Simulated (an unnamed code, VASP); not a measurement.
**Be6N in VASP and in the unnamed code**

```
Be N
1.0
     4.52301    0.00000    0.00000
     0.00000    4.52301    0.00000
     0.00000    0.00000    3.94540
Be N
6 1
Direct
  0.19847 0.50000 0.06628
  0.80153 0.50000 0.06628
  0.50000 0.19847 0.06628
  0.50000 0.80153 0.06628
  0.50000 0.00000 0.56355
  0.00000 0.50000 0.56355
  0.00000 0.00000 0.85293
```

Alike in both runs: functional PBE; k mesh 8 × 8 × 10; occupations gaussian, width 0.1 eV; no spin polarisation.

The unnamed code relaxed the structure, and its values are those at the end. VASP's run is a single point on that final structure, the one shown.

|  | VASP | unnamed code |
| --- | --- | --- |
| version | VASP 6.6.1 | unnamed code |
| potentials or method | VASP PAW PBE potentials, release 64 (Be, N) | scalar-relativistic, plane waves, PAW |
| plane-wave cutoff (eV) | 520 | 420 |
| valence electrons in the cell | 17 | 17 |

VASP gave:

| Property | Result |
| --- | --- |
| gap on the k mesh at the Fermi level (eV) | none |
| pressure (GPa) | 0.1 |
| rms of the force components (eV/Å) | 0.004 |

Q: What did the unnamed code give for the same quantities?

A: gap on the k mesh at the Fermi level (eV): none; pressure (GPa): 0.0; rms of the force components (eV/Å): 0.000.

A gap of «none» marks a metal or a gap that the smearing closes. With one functional, cell and mesh, what is left measures potentials, basis and numerics.

Run times:

- unnamed code: 81 s of wall time on 1 thread of an Intel Xeon at 2.6 GHz (Ice Lake), started by `dft run input.yaml --threads 1 --pin off --max-ram 2560MiB --backend cpu --events-out ev --progress --plain --runs-dir out`.

Each time is that of a single run on a shared host, so it is rough. The unnamed code's time covers its whole relaxation, of 9 steps. The unnamed code was a development build. These times show the scale of the cost.
